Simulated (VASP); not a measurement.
A run of VASP 6.6.1 is set up as follows.

File INCAR:

```
SYSTEM = Zn2InO
ALGO = Normal
EDIFF = 1E-6
ENCUT = 520
GGA = PE
ISIF = 2
ISMEAR = 0
ISPIN = 2
LASPH = .TRUE.
LCHARG = .TRUE.
LELF = .TRUE.
LORBIT = 11
LREAL = .FALSE.
LVHAR = .TRUE.
LWAVE = .FALSE.
MAGMOM = 0 0 0 1
NBANDS = 34
NELM = 150
PREC = Accurate
SIGMA = 0.1
```

File KPOINTS:

```
k-points
0
G
  6 6 4
  0 0 0
```

The input POSCAR:

```
Zn2InO
1.0
    3.8323421200      0.0000000000      0.0000000000
   -1.9161710600      3.3189056300      0.0000000000
    0.0000000000      0.0000000000      4.8527617000
Zn In O
2 1 1
Direct
    0.0000000000      0.0000000000      0.2501881100
    0.0000000000      0.0000000000      0.7498118900
    0.6666666700      0.3333333300      0.5000000000
    0.3333333300      0.6666666700      0.0000000000
```

Potentials or basis: VASP PAW PBE potentials, release 64 (Zn, In_d, O).

The run is started by

```console
$ cat potpaw_PBE.64/Zn/POTCAR potpaw_PBE.64/In_d/POTCAR potpaw_PBE.64/O/POTCAR > POTCAR
$ mpirun -np 1 vasp_std > vasp.out
```

(1) Estimate the largest force.

(2) Predict the net moment.

(3) Predict the pressure.

Results:

(1) 2.096 eV/Å.

(2) 0.00 μB per cell.

(3) 14.2 GPa.

Caveat: the cell stands under pressure; forces of over 1 eV/Å act on the atoms, so gaps and moduli don't describe the material at rest.

Time and hardware: the PBE single point behind this (4 atoms in its input) took 40 s of wall time on one MPI rank of Intel Xeon 6975P-C (Granite Rapids). The host was shared, so the time is rough.
